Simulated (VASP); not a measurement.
Here is a VASP 6.6.1 calculation.

Contents of INCAR:

```
PREC = Accurate
ENCUT = 600
EDIFF = 1E-6
ISMEAR = 0
SIGMA = 0.1
LREAL = False
LASPH = True
NELM = 60
ALGO = Normal
ISIF = 3
LWAVE = False
LCHARG = False
GGA = PS
IBRION = 2
NSW = 100
EDIFFG = -0.005
```

KPOINTS

```
Automatic mesh
0
Gamma
  12 12 12
```

Contents of POSCAR:

```
Li3Au
1.0
    0.0000000000      3.1510000000      3.1510000000
    3.1510000000      0.0000000000      3.1510000000
    3.1510000000      3.1510000000      0.0000000000
Li Au
3 1
Direct
    0.2500000000      0.2500000000      0.2500000000
    0.7500000000      0.7500000000      0.7500000000
    0.5000000000      0.5000000000      0.5000000000
    0.0000000000      0.0000000000      0.0000000000
```

Potentials or basis: VASP PAW PBE potentials, release 64 (Li_sv, Au).

Run with:

```console
$ cat potpaw_PBE.64/Li_sv/POTCAR potpaw_PBE.64/Au/POTCAR > POTCAR
$ mpirun -np 1 vasp_std > vasp.out
```

(1) Estimate the relaxed cell.

(2) Predict the space group after relaxing (to 0.1 Å).

(3) Predict the relaxed volume.

Results:

(1) a = 4.390 Å, b = 4.390 Å, c = 4.390 Å, α = 60.00°, β = 60.00°, γ = 60.00°.

(2) Fm-3m (No. 225).

(3) 14.96 Å³/atom.

Caveat: the cutoff is under 1.25 times the usual one of these potentials, so pressure, stress and relaxed cells hold a basis-set (Pulay) error; the PAW data sets were made with another functional, which shifts forces and pressure a little.

Time and hardware: the PBEsol cell relaxation behind this (4 atoms in its input) took 4.6 min (wall time) on one MPI rank of AMD EPYC 7R43 (Zen 3). The host was shared, so the time is rough.
